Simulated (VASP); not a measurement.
Crystal: Cr.

```xyz
1
Lattice="-1.4000 1.4000 1.4000 1.4000 -1.4000 1.4000 1.4000 1.4000 -1.4000" Properties=species:S:1:pos:R:3 pbc="T T T"
Cr    0.0000    0.0000    0.0000
```

* Program: VASP 6.6.1
* Task: relaxation of cell and atoms
* Functional: PBE
* Potentials or basis: VASP PAW PBE potentials, release 64 (Cr_pv)
* Cutoff: 500 eV
* k mesh: 10 × 10 × 10
* Occupations: gaussian, width 0.1 eV
* Spin: no spin polarisation

At the start: pressure 14.4 GPa; volume 10.98 Å³/atom.

Q: Where does the relaxation end?

A: Over 3 steps the energy falls by 24.0 meV/atom and the volume is 11.55 Å³/atom (+5.2 %); space group Im-3m (No. 229, to 0.05 Å).

The path:
| step | energy change (eV) | largest force (eV/Å) | pressure (GPa) | volume (Å³) |
| --- | --- | --- | --- | --- |
| 1 | 0.0000 | 0.0000 | 14.43 | 10.98 |
| 2 | 0.0480 | 0.0000 | -19.63 | 12.62 |
| 3 | -0.0240 | 0.0000 | -0.35 | 11.55 |

Final structure:
```
CELL_PARAMETERS angstrom
-1.42398 1.42398 1.42398
1.42398 -1.42398 1.42398
1.42398 1.42398 -1.42398
ATOMIC_POSITIONS crystal
Cr 0.00000 0.00000 0.00000
```

Caveat: the run has no spin polarisation.

The PBE cell relaxation behind this needed 8.1 s of wall time on one MPI rank of Intel Xeon 6975P-C. Command: `mpirun -np 1 vasp_std > vasp.out`. The host was shared with other jobs.
